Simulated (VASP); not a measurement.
The system is BaZn2O6.

```
Ba Zn O
1.0
     0.00000    4.14877    4.14877
     4.14877    0.00000    4.14877
     4.14877    4.14877    0.00000
Ba Zn O
1 2 6
Cartesian
  0.0000 0.0000 0.0000
  6.2232 6.2232 6.2232
  2.0744 2.0744 2.0744
  0.0000 2.0744 2.0744
  4.1488 2.0744 2.0744
  2.0744 0.0000 2.0744
  2.0744 4.1488 2.0744
  2.0744 2.0744 0.0000
  2.0744 2.0744 4.1488
```

This cell differs from its parent crystal: atoms taken out.

Base run:

```yaml
Program: VASP 6.6.1
Functional: PBE
Potentials_or_basis: VASP PAW PBE potentials, release 64 (Ba_sv, Zn, O)
Cutoff: 520 eV
k_mesh: 4 × 4 × 4
Occupations: gaussian, width 0.1 eV
Spin: no spin polarisation
```

Its results: band gap on the k mesh zero (bands 35 and 36 overlap by 0.58 eV); pressure -7.8 GPa.

**Question.** The run is repeated on the same cell with these changes: spin from no spin polarisation to collinear spin, ferromagnetic start; further incar settings from ALGO = Normal; EDIFF = 1e-06; NBANDS = 45 to ALGO = Normal; EDIFF = 1e-06; NBANDS = 49. What comes out?

**Answer.** Band gap on the k mesh zero (filled and empty bands overlap); pressure -3.7 GPa; net moment 5.98 μB per cell; site moments Ba -0.03; Zn +0.11; O +0.81 μB.

Caveats: the cell stands under tension; spin-orbit coupling is left out, which moves the levels of the heavy elements.

Run times: of two timed runs behind this (PBE single point; inputs of 9 atoms), the shorter took 2.3 min of wall time and the longer 4.6 min, on one MPI rank of Intel Xeon 8481C. Launch command: `mpirun -np 1 vasp_std > vasp.out`. The hosts were shared with other jobs, which can slow a run.
